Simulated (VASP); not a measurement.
Write the native input for VASP 6.6.1 that does the following.

```
Task                   : single point
Functional             : PBE
Dispersion             : D4
Potentials or basis    : VASP PAW PBE potentials, release 64 (Be, P)
Cutoff                 : 600 eV
k mesh                 : 6 × 6 × 3
Occupations            : fermi-dirac, width 0.1 eV
Spin                   : no spin polarisation
Dipole correction      : no
Further INCAR settings : ALGO = Normal; EDIFF = 1e-06; NBANDS = 18
```

The structure of Be2P lies in POSCAR:

```
Be2P
1.0
    3.2630740000      0.0000000000      0.0000000000
    0.0000000000      3.2630740000      0.0000000000
    0.0000000000      0.0000000000      5.7623140000
Be P
4 2
Direct
    0.0000000000      0.0000000000      0.0000000000
    0.5000000000      0.5000000000      0.0000000000
    0.5000000000      0.0000000000      0.6750000000
    0.0000000000      0.5000000000      0.3250000000
    0.5000000000      0.0000000000      0.2750000000
    0.0000000000      0.5000000000      0.7250000000
```

The input as run:

INCAR

```
SYSTEM = Be2P
  PREC = Accurate
  ENCUT = 600
  EDIFF = 1E-6
  ISMEAR = -1
  SIGMA = 0.1
  LREAL = .FALSE.
  LASPH = .TRUE.
  NELM = 120
  ALGO = Normal
  ISIF = 2
  LWAVE = .FALSE.
  LCHARG = .FALSE.
  GGA = PE
  IVDW = 13
  NBANDS = 18
  GGA_COMPAT = .FALSE.
```

KPOINTS

```
Automatic mesh
0
G
  6 6 3
  0 0 0
```

Potentials or basis: VASP PAW PBE potentials, release 64 (Be, P).

Command:

```console
$ cat potpaw_PBE.64/Be/POTCAR potpaw_PBE.64/P/POTCAR > POTCAR
$ mpirun -np 1 vasp_std > vasp.out
```

Results of the run:

* Pressure: 0.9 GPa
* Largest force: 0.268 eV/Å
* Band gap on the k mesh: zero (bands 9 and 10 overlap by 4.67 eV)
* Dispersion energy per atom: -0.231 eV

Caveat: the k points lie up to 0.36 Å⁻¹ apart, too coarse for converged energies and pressures of a metal.

Wall time 17 s on 1 thread of Intel Xeon 8481C, on a shared host, peak memory 0.18 GiB.
